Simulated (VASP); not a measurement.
A run of VASP 6.6.1:

INCAR

```
  PREC = Accurate
  ENCUT = 500
  EDIFF = 1E-6
  ISMEAR = -1
  SIGMA = 0.15
  LREAL = False
  LASPH = True
  NELM = 120
  ALGO = Normal
  ISIF = 2
  LWAVE = False
  LCHARG = False
  GGA = PS
  NBANDS = 32
  GGA_COMPAT = False
```

The input KPOINTS:

```
Automatic mesh
0
Gamma
  5 5 5
```

POSCAR

```
RbTl3
1.0
    0.0000000000      4.1179970000      4.1179970000
    4.1179970000      0.0000000000      4.1179970000
    4.1179970000      4.1179970000      0.0000000000
Rb Tl
1 3
Direct
    0.0000000000      0.0000000000      0.0000000000
    0.2500000000      0.2500000000      0.2500000000
    0.7500000000      0.7500000000      0.7500000000
    0.5000000000      0.5000000000      0.5000000000
```

Potentials or basis: VASP PAW PBE potentials, release 64 (Rb_sv, Tl_d).

The run is started by

```sh
$ cat potpaw_PBE.64/Rb_sv/POTCAR potpaw_PBE.64/Tl_d/POTCAR > POTCAR
$ mpirun -np 1 vasp_std > vasp.out
```

Hardware: 1 thread of Intel(R) Xeon(R) Processor (Emerald Rapids) (shared host).

Q: Estimate the wall time of this run.

A: Run time: 46 s on 1 thread of Intel(R) Xeon(R) Processor (Emerald Rapids) (shared host), peak memory 0.26 GiB. Counts: scf iterations 12, k points 10.
